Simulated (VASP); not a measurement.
Write the native input for VASP 6.6.1 that does the following.

- Task: single point
- Functional: RPBE
- Potentials or basis: VASP PAW PBE potentials, release 64 (La, Ga_d, Al, O)
- Cutoff: 600 eV
- k mesh: 2 × 2 × 2, shifted
- Occupations: fermi-dirac, width 0.05 eV
- Spin: no spin polarisation
- Dipole correction: no
- Further INCAR settings: ALGO = Normal; EDIFF = 1e-06; NBANDS = 48

The structure of La2AlGaO6 lies in POSCAR:

```
La2AlGaO6
1.0
    7.6143170000      0.0000000000      0.0000000000
    0.0000000000      3.8071580000      0.0000000000
    0.0000000000      0.0000000000      3.8071580000
La Ga Al O
2 1 1 6
Direct
    0.9987890000      0.0072540000      0.0092920000
    0.4995790000      0.0032580000      0.9818960000
    0.2503010000      0.5233060000      0.4961920000
    0.7395470000      0.4607420000      0.5047170000
    0.2618650000      0.4865060000      0.0200450000
    0.7602750000      0.4910130000      0.0077700000
    0.0028720000      0.5138990000      0.4900430000
    0.5052610000      0.5038800000      0.4829880000
    0.2558460000      0.0277380000      0.5315300000
    0.7570710000      0.9595480000      0.5022520000
```

The input as run:

INCAR

```
PREC     = Accurate       # precision mode
ENCUT    = 600            # plane-wave cutoff, eV
EDIFF    = 1E-6           # SCF threshold, eV
ISMEAR   = -1             # smearing method
SIGMA    = 0.05           # smearing width, eV
LREAL    = False          # projectors in reciprocal space
LASPH    = True           # aspherical terms in the spheres
NELM     = 200            # most SCF steps
ALGO     = Normal         # electronic algorithm
ISIF     = 2              # what is computed and relaxed
LWAVE    = False          # write WAVECAR
LCHARG   = False          # write CHGCAR
GGA      = RP             # functional
NBANDS   = 48             # bands
GGA_COMPAT= False        
LMAXMIX  = 6              # l up to which the mixer works
```

KPOINTS

```
Automatic mesh
0
Gamma
  2 2 2
  0.5 0.5 0.5
```

Potentials or basis: VASP PAW PBE potentials, release 64 (La, Ga_d, Al, O).

Run with:

```console
$ cat potpaw_PBE.64/La/POTCAR potpaw_PBE.64/Ga_d/POTCAR potpaw_PBE.64/Al/POTCAR potpaw_PBE.64/O/POTCAR > POTCAR
$ mpirun -np 1 vasp_std > vasp.out
```

It gave:

| Item | Value |
| --- | --- |
| Pressure | 15.3 GPa |
| Largest force | 2.339 eV/Å |
| Band gap on the k mesh | 4.32 eV (least direct gap 4.34 eV) |

Caveat: the k points lie up to 0.83 Å⁻¹ apart; the PAW data sets were made with another functional, which shifts forces and pressure a little; spin-orbit coupling is left out, which moves the levels of the heavy elements; a shifted mesh leaves out Γ, where band edges can lie.

Wall time 79 s on 1 thread of Intel(R) Xeon(R) Processor (Emerald Rapids) (shared host), peak memory 0.25 GiB.
